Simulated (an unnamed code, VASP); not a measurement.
# CdTe: VASP beside the unnamed code

```
CELL_PARAMETERS angstrom
4.67955 0.00000 0.00000
-2.33977 4.05261 0.00000
0.00000 0.00000 18.55990
ATOMIC_POSITIONS crystal
Cd 0.33333 0.66667 0.27101
Cd 0.44444 0.11111 0.53664
Te 0.66667 0.33333 0.24246
Te 0.77778 0.77778 0.50808
```

Alike in both runs: task single point; functional PBE; dispersion D3(BJ); k mesh 6 × 6 × 1; occupations gaussian, width 0.05 eV; no spin polarisation.

|  | VASP | unnamed code |
| --- | --- | --- |
| version | VASP 6.6.1 | unnamed code |
| potentials or method | VASP PAW PBE potentials, release 64 (Cd, Te) | scalar-relativistic, plane waves, PAW |
| plane-wave cutoff (eV) | 400 | 420 |
| valence electrons in the cell | 36 | 72 |

```tsv
	VASP	unnamed code	unnamed code less VASP
gap on the k mesh at the Fermi level (eV)	0.56	0.57	+0.014
least direct gap on the mesh (eV)	0.56	0.57	+0.014
rms of the force components (eV/Å)	0.040	0.039	-0.0015
```

VASP's potentials hold 36 valence electrons a cell and the unnamed code's 72, so a difference there can come from the potentials and not from the codes.

Spin-orbit coupling is off throughout.

Run times:

- unnamed code: 26 s of wall time on 1 thread of an Arm Neoverse V2, started by `dft run input.yaml --threads 1 --pin off --max-ram 3072MiB --backend cpu --events-out ev --progress --plain --runs-dir out`.

Each time is that of a single run on a shared host, so it is rough. A time includes anything else that the run computed. The unnamed code was a development build.
